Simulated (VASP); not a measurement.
# SbSe3 (Pm-3m) in VASP: single point with PBE

Aim: the single point of SbSe3 with PBE.

All numbers are computed with VASP 6.6.1; they aren't measurements. Logs are shortened: lines on timing, memory, paths and dates and some standing lists are left out, and cuts for length are marked.

## Step 1: The cell of the first run

Symmetry: Pm-3m, No. 221, cubic system. Conventional cell: a = 4.700 Å, b = 4.700 Å, c = 4.700 Å, α = 90.00°, β = 90.00°, γ = 90.00°. Within 4.4 Å of Sb (site symmetry m-3m) lie 12 Se at 3.32 Å. Within 4.4 Å of Se (site symmetry 4/mmm) lie 4 Sb at 3.32 Å and 8 Se at 3.32 Å.

## Step 2: Single point, PBE

Input file INCAR:

```
SYSTEM = SbSe3
PREC     = Accurate       ! precision mode
ENCUT    = 500            ! plane-wave cutoff, eV
EDIFF    = 1E-6           ! SCF threshold, eV
ISMEAR   = 0              ! smearing method
SIGMA    = 0.1            ! smearing width, eV
LREAL    = .False.        ! projectors in reciprocal space
LASPH    = .True.         ! aspherical terms in the spheres
NELM     = 120            ! most SCF steps
ALGO     = Normal         ! electronic algorithm
ISIF     = 2              ! what is computed and relaxed
LWAVE    = .False.        ! write WAVECAR
LCHARG   = .True.         ! write CHGCAR
GGA      = PE             ! functional
LELF     = .True.         ! ELF
LVHAR    = .True.       
NBANDS   = 20             ! bands
GGA_COMPAT= .False.
```

Input file KPOINTS:

```
Automatic mesh
0
Gamma
  4 4 4
  0 0 0
```

Input file POSCAR:

```
SbSe3
1.0
    4.7001771754      0.0000000000      0.0000000000
    0.0000000000      4.7001771754      0.0000000000
    0.0000000000      0.0000000000      4.7001771754
Sb Se
1 3
Direct
    0.0000000000      0.0000000000      0.0000000000
    0.0000000000      0.5000000000      0.5000000000
    0.5000000000      0.0000000000      0.5000000000
    0.5000000000      0.5000000000      0.0000000000
```

Potentials or basis: VASP PAW PBE potentials, release 64 (Sb, Se).

Started as:

```bash
$ cat potpaw_PBE.64/Sb/POTCAR potpaw_PBE.64/Se/POTCAR > POTCAR
$ mpirun -np 1 vasp_std > vasp.out
```

OUTCAR:

```text
SYSTEM = SbSe3
   PREC = Accurate
   ENCUT = 500
   EDIFF = 1E-6
   ISMEAR = 0
   LREAL = .False.
   LASPH = .True.
   NELM = 120
   ISIF = 2
   GGA = PE

 ion  position               nearest neighbor table
   1  0.000  0.000  0.000-
   2  0.000  0.500  0.500-
   3  0.500  0.000  0.500-
   4  0.500  0.500  0.000-

  LATTYP: Found a simple cubic cell.
 ALAT       =     4.7001771754

  Lattice vectors:

 A1 = (   4.7001771754,   0.0000000000,   0.0000000000)
 A2 = (   0.0000000000,   4.7001771754,   0.0000000000)
 A3 = (   0.0000000000,   0.0000000000,   4.7001771754)

Analysis of symmetry for initial positions (statically):
=====================================================================
 Subroutine PRICEL returns:
 Original cell was already a primitive cell.

 Routine SETGRP: Setting up the symmetry group for a
 simple cubic supercell.

 Subroutine GETGRP returns: Found 48 space group operations
 (whereof 48 operations were pure point group operations)
 out of a pool of 48 trial point group operations.

The static configuration has the point symmetry O_h .

Analysis of symmetry for dynamics (positions and initial velocities):
=====================================================================
 Subroutine PRICEL returns:
 Original cell was already a primitive cell.

 Routine SETGRP: Setting up the symmetry group for a
 simple cubic supercell.

 Subroutine GETGRP returns: Found 48 space group operations
 (whereof 48 operations were pure point group operations)
 out of a pool of 48 trial point group operations.

The dynamic configuration has the point symmetry O_h .

 Subroutine INISYM returns: Found 48 space group operations
 (whereof 48 operations are pure point group operations),
 and found     1 'primitive' translations

----------------------------------------------------------------------------------------

                                     Primitive cell

  volume of cell :     103.8347

  direct lattice vectors                    reciprocal lattice vectors
     4.700177175  0.000000000  0.000000000     0.212757937  0.000000000  0.000000000
     0.000000000  4.700177175  0.000000000     0.000000000  0.212757937  0.000000000
     0.000000000  0.000000000  4.700177175     0.000000000  0.000000000  0.212757937

  length of vectors
     4.700177175  4.700177175  4.700177175     0.212757937  0.212757937  0.212757937

  position of ions in fractional coordinates (direct lattice)
     0.000000000  0.000000000  0.000000000
     0.000000000  0.500000000  0.500000000
     0.500000000  0.000000000  0.500000000
     0.500000000  0.500000000  0.000000000

  ion indices of the primitive-cell ions
   primitive index   ion index
                 1           1
                 2           2
                 3           3
                 4           4

----------------------------------------------------------------------------------------

 KPOINTS: Automatic mesh

Automatic generation of k-mesh.
 Grid dimensions read from file:
 generate k-points for:    4    4    4

 Generating k-lattice:

  Cartesian coordinates                     Fractional coordinates (reciprocal lattice)
     0.053189484  0.000000000  0.000000000     0.250000000  0.000000000  0.000000000
     0.000000000  0.053189484  0.000000000     0.000000000  0.250000000  0.000000000
     0.000000000  0.000000000  0.053189484     0.000000000  0.000000000  0.250000000

  Length of vectors
     0.053189484  0.053189484  0.053189484

  Shift w.r.t. Gamma in fractional coordinates (k-lattice)
     0.000000000  0.000000000  0.000000000

 Subroutine IBZKPT returns following result:
 ===========================================

 Found     10 irreducible k-points:

 Following reciprocal coordinates:
            Coordinates               Weight
  0.000000  0.000000  0.000000      1.000000
  0.250000  0.000000  0.000000      6.000000
  0.500000  0.000000  0.000000      3.000000
  0.250000  0.250000  0.000000     12.000000
  0.500000  0.250000  0.000000     12.000000
  0.500000  0.500000  0.000000      3.000000
  0.250000  0.250000  0.250000      8.000000
  0.500000  0.250000  0.250000     12.000000
  0.500000  0.500000  0.250000      6.000000
  0.500000  0.500000  0.500000      1.000000
   k-points           NKPTS =     10   k-points in BZ     NKDIM =     10   number of bands    NBANDS=     20
   number of dos      NEDOS =    301   number of ions     NIONS =      4
   total plane-waves  NPLWV =  46656
   dimension x,y,z NGX =    36 NGY =   36 NGZ =   36
   dimension x,y,z NGXF=    72 NGYF=   72 NGZF=   72
   ions per type =               1   3
   NGX,Y,Z   is equivalent  to a cutoff of  12.73, 12.73, 12.73 a.u.
   NGXF,Y,Z  is equivalent  to a cutoff of  25.47, 25.47, 25.47 a.u.
 SYSTEM =  SbSe3
   PREC   = accura    normal or accurate (medium, high low for compatibility)
   ISTART =      0    job   : 0-new  1-cont  2-samecut
   ICHARG =      2    charge: 1-file 2-atom 10-const
   ISPIN  =      1    spin polarized calculation?
   LNONCOLLINEAR =      F non collinear calculations
   LSORBIT =      F    spin-orbit coupling
   LASPH  =      T    aspherical Exc in radial PAW
   ENCUT  =  500.0 eV  36.75 Ry    6.06 a.u.   8.57  8.57  8.57*2*pi/ulx,y,z
   NELM   =    120;   NELMIN=  2; NELMDL= -5     # of ELM steps
   EDIFF  = 0.1E-05   stopping-criterion for ELM
   LREAL  =      F    real-space projection
   EDIFFG = 0.1E-04   stopping-criterion for IOM
   NSW    =      0    number of steps for IOM
   IBRION =     -1    ionic relax: 0-MD 1-quasi-New 2-CG
   NFREE  =      0    steps in history (QN), initial steepest desc. (CG)
   ISIF   =      2    stress and relaxation
   ISYM   =      2    0-nonsym 1-usesym 2-fastsym
   POTIM  = 0.5000    time-step for ionic-motion
   TEBEG  =    0.0;   TEEND  =   0.0 temperature during run
   PSTRESS=    0.0 pullay stress
   NELECT =      23.0000    total number of electrons
   NUPDOWN=      -1.0000    fix difference up-down
   EMIN   =  10.00;   EMAX   =-10.00  energy-range for DOS
   EFERMI =   0.00;   METHOD = LEGACY
   ISMEAR =     0;   SIGMA  =   0.10  broadening in eV -4-tet -1-fermi 0-gaus
   EFERMI_NEDOS =   21; number of points for ismear=-14 and -15
   IALGO  =     38    algorithm
   IMIX   =      4    mixing-type and parameters
     AMIX     =   0.40;   BMIX     =  1.00
     AMIX_MAG =   1.60;   BMIX_MAG =  1.00
  volume/ion in A,a.u.               =      25.96       175.18
  Fermi-wavevector in a.u.,A,eV,Ry     =   0.990535  1.871840 13.349490  0.981160
  Thomas-Fermi vector in A             =   2.122212
   LORBIT       =      0    0 simple, 1 ext, 2 COOP (PROOUT), +10 PAW based schemes
   GGA     = PE    functional components
   LHFCALC =     F    Hartree Fock is set to
   AEXX    =    0.0000 exact exchange contribution
   IVDW    =     0    specifies the selected vdW correction
   LEPSILON=     F    determine dielectric tensor
   LRPA    =     F    only Hartree local field effects (RPA)
 non-spin polarized calculation
 Gauss-broadening in eV      SIGMA  =   0.10
  energy-cutoff  :      500.00
  volume of cell :      103.83
 maximum number of plane-waves:      2666
 NGX is ok and might be reduce to    36

 number of electron      23.0000001 magnetization

 Free energy of the ion-electron system (eV)
  ---------------------------------------------------
  ext. energy  EPLUGINS =         0.00000000
  ---------------------------------------------------
  free energy    TOTEN  =       -12.32607253 eV

  energy without entropy =      -12.30460394  energy(sigma->0) =      -12.31533823

 E-fermi :   4.3705     XC(G=0):  -9.7221

 val. band max:        4.3618387288   @ k =   0.0000   0.0000   0.0000
 cond. band min:       4.4857652401   @ k =   0.5000   0.2500   0.2500
 fundamental gap:      0.1239265113
 Fermi energy:         4.3704623471

 k-point     1 :       0.0000    0.0000    0.0000
  band No.  band energies     occupation
      1      -9.7331      2.00000
      2      -7.1562      2.00000
      3      -7.1562      2.00000
      4      -3.6995      2.00000
      5      -0.0952      2.00000
      6      -0.0952      2.00000
[... 12 lines left out ...]
     19      10.0175      0.00000
     20      10.3886      0.00000

 k-point     2 :       0.2500    0.0000    0.0000
  band No.  band energies     occupation
      1      -9.4457      2.00000
      2      -7.5932      2.00000
      3      -7.1290      2.00000
      4      -4.0343      2.00000
      5       0.2820      2.00000
      6       0.2820      2.00000
[... 12 lines left out ...]
     19      10.7720      0.00000
     20      11.4433      0.00000

 k-point     3 :       0.5000    0.0000    0.0000
  band No.  band energies     occupation
      1      -8.8525      2.00000
      2      -8.3494      2.00000
      3      -7.1014      2.00000
      4      -4.2193      2.00000
      5       1.2462      2.00000
      6       1.2462      2.00000
[... 12 lines left out ...]
     19      12.4503      0.00000
     20      12.5258      0.00000

 k-point     4 :       0.2500    0.2500    0.0000
  band No.  band energies     occupation
      1      -9.1758      2.00000
      2      -7.6449      2.00000
      3      -7.3616      2.00000
      4      -4.3271      2.00000
      5       0.6536      2.00000
      6       0.8772      2.00000
[... 107 lines left out ...]
 k-point     9 :       0.5000    0.5000    0.2500
  band No.  band energies     occupation
      1      -7.9700      2.00000
      2      -7.9700      2.00000
      3      -7.9572      2.00000
      4      -4.6509      2.00000
      5      -0.1451      2.00000
      6      -0.1451      2.00000
[... 12 lines left out ...]
     19      12.8163      0.00000
     20      13.4560      0.00000

 k-point    10 :       0.5000    0.5000    0.5000
  band No.  band energies     occupation
      1      -7.8950      2.00000
      2      -7.8950      2.00000
      3      -7.8950      2.00000
      4      -4.3596      2.00000
      5      -0.8306      2.00000
      6      -0.8306      2.00000
[... 12 lines left out ...]
     19      11.6824      0.00000
     20      13.7871      0.00000

------------------------ aborting loop because EDIFF is reached ----------------------------------------

  FORCE on cell =-STRESS in cart. coord.  units (eV):
  Direction    XX          YY          ZZ          XY          YZ          ZX
  --------------------------------------------------------------------------------------
  -------------------------------------------------------------------------------------
  Total       -4.3773645     -4.3773645     -4.3773645     -0.0000000     -0.0000000      0.0000000
  in kB      -67.5430409    -67.5430409    -67.5430409     -0.0000000     -0.0000000      0.0000000
  external PRESSURE =     -67.5430409 kB  Pullay stress =       0.0000000 kB

 VOLUME and BASIS-vectors are now :
 -----------------------------------------------------------------------------
  energy-cutoff  :      500.00
  volume of cell :      103.83
      direct lattice vectors                 reciprocal lattice vectors
     4.700177175  0.000000000  0.000000000     0.212757937  0.000000000  0.000000000
     0.000000000  4.700177175  0.000000000     0.000000000  0.212757937  0.000000000
     0.000000000  0.000000000  4.700177175     0.000000000  0.000000000  0.212757937

 POSITION                                       TOTAL-FORCE (eV/Angst)
 -----------------------------------------------------------------------------------
      0.00000      0.00000      0.00000         0.000000      0.000000      0.000000
      0.00000      2.35009      2.35009         0.000000      0.000000      0.000000
      2.35009      0.00000      2.35009         0.000000      0.000000      0.000000
      2.35009      2.35009      0.00000         0.000000      0.000000      0.000000
 -----------------------------------------------------------------------------------
    total drift:                                0.000000      0.000000      0.000000

  FREE ENERGIE OF THE ION-ELECTRON SYSTEM (eV)
  ---------------------------------------------------
  free  energy   TOTEN  =       -12.3260725305 eV

  energy  without entropy=      -12.3046039364  energy(sigma->0) =      -12.31533823
```

It took 20 s on 1 thread of Intel Xeon (Emerald Rapids), shared host; peak memory 0.21 GiB.

Results:

| Item | Value |
| --- | --- |
| Free energy | -12.3261 eV |
| Pressure | -6.8 GPa |
| Band gap on the k mesh | zero (an odd number of electrons rules out a gap without spin polarisation) |

Caveat: the cell stands under tension; spin-orbit coupling is left out, which moves the levels of the heavy elements; an odd number of electrons without spin polarisation forces a metal; a magnetic or distorted state may lie lower.

The gap in the log of VASP goes by the Fermi energy; the results here count the filled bands.